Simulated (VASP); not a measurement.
## TaN: single point with r2SCAN

TaN:

```xyz
4
Lattice="3.0874 0.0000 0.0000 -1.5437 2.6738 0.0000 0.0000 0.0000 6.1557" Properties=species:S:1:pos:R:3 pbc="T T T"
Ta    0.0000    1.7825    0.2045
Ta    1.5437    0.8913    3.2824
N     0.0000    1.7825    2.1654
N     1.5437    0.8913    5.2433
```

This cell differs from its parent crystal: biaxial strain in the a-b plane: -1.5 %, then relaxed in part.

- Program: VASP 6.6.1
- Task: single point
- Functional: r2SCAN
- Potentials or basis: VASP PAW PBE potentials, release 64 (Ta_pv, N)
- Cutoff: 520 eV
- k mesh: 18 × 18 × 10
- Occupations: gaussian, width 0.1 eV
- Spin: no spin polarisation
- Dipole correction: no
- Further INCAR settings: ALGO = Normal; EDIFF = 1e-07; NBANDS = 24

```json
{"Pressure": "5.1 GPa", "Largest force": "0.034 eV/Å", "Band gap on the k mesh": "zero (bands 16 and 17 overlap by 0.07 eV)"}
```

Forces on the atoms (eV/Å):
```
Ta   0.000  0.000 -0.034
Ta   0.000  0.000 -0.034
N    0.000  0.000  0.034
N    0.000  0.000  0.034
```

Stress tensor (GPa, compression positive):
```
6.68 0.00 0.00
0.00 6.68 0.00
0.00 0.00 1.81
```

Levels at points of the mesh, in eV from the Fermi level:
```
           k point  band 13  band 14  band 15  band 16  band 17  band 18  band 19  band 20
(0.00, 0.00, 0.00)    -4.56    -4.56    -0.98    -0.83     0.34     0.34     2.53     2.53
(0.50, 0.00, 0.00)    -5.04    -3.78    -2.52    -0.60     1.24     2.55     2.93     4.00
(0.00, 0.00, 0.50)    -5.07    -5.07    -0.05    -0.05     1.14     1.14     1.14     1.14
(0.50, 0.00, 0.50)    -4.94    -4.94    -1.16    -1.16     1.69     1.69     3.85     3.85
```

Run time: 11 min on 1 thread of Intel(R) Xeon(R) Platinum 8488C (Sapphire Rapids), with other jobs on the host, peak memory 0.35 GiB.

Caveat: the cell differs from its parent crystal (biaxial strain in the a-b plane: -1.5 %, then relaxed in part); the cell stands under pressure; the PAW data sets were made with another functional, which shifts forces and pressure a little; spin-orbit coupling is left out, which moves the levels of the heavy elements.
